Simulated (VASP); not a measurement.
Set up this calculation in VASP 6.6.1, as the native input.

- Task: single point
- Functional: PBEsol
- Potentials or basis: VASP PAW PBE potentials, release 64 (Ir)
- Cutoff: 500 eV
- k mesh: 7 × 7 × 6
- Occupations: methfessel-paxton, width 0.1 eV
- Spin: no spin polarisation
- Dipole correction: no
- Further INCAR settings: ALGO = Normal; EDIFF = 1e-06; NBANDS = 10

The structure of Ir lies in POSCAR:

```
Ir
1.0
    3.1361060000      0.0000000000      0.0000000000
    0.0000000000      3.1361060000      0.0000000000
    0.0000000000      0.0000000000      3.6630680000
Ir
1
Direct
    0.0000000000      0.0000000000      0.0000000000
```

One way to write it, as run:

INCAR

```
  ALGO = Normal
  EDIFF = 1E-6
  ENCUT = 500
  GGA = PS
  GGA_COMPAT = False
  ISIF = 2
  ISMEAR = 1
  LASPH = True
  LCHARG = False
  LREAL = False
  LWAVE = False
  NBANDS = 10
  NELM = 120
  PREC = Accurate
  SIGMA = 0.1
```

KPOINTS

```
k-points
0
Gamma
  7 7 6
```

Potentials or basis: VASP PAW PBE potentials, release 64 (Ir).

Command:

```bash
$ cat potpaw_PBE.64/Ir/POTCAR > POTCAR
$ mpirun -np 1 vasp_std > vasp.out
```

Results of the run:

```json
{"Pressure": "-26.6 GPa"}
```

Caveat: the PAW data sets were made with another functional, which shifts forces and pressure a little.

Wall time 6 s on 1 thread of AMD EPYC 9R45 96-Core Processor (Zen 5), with other jobs on the host, peak memory 0.12 GiB.
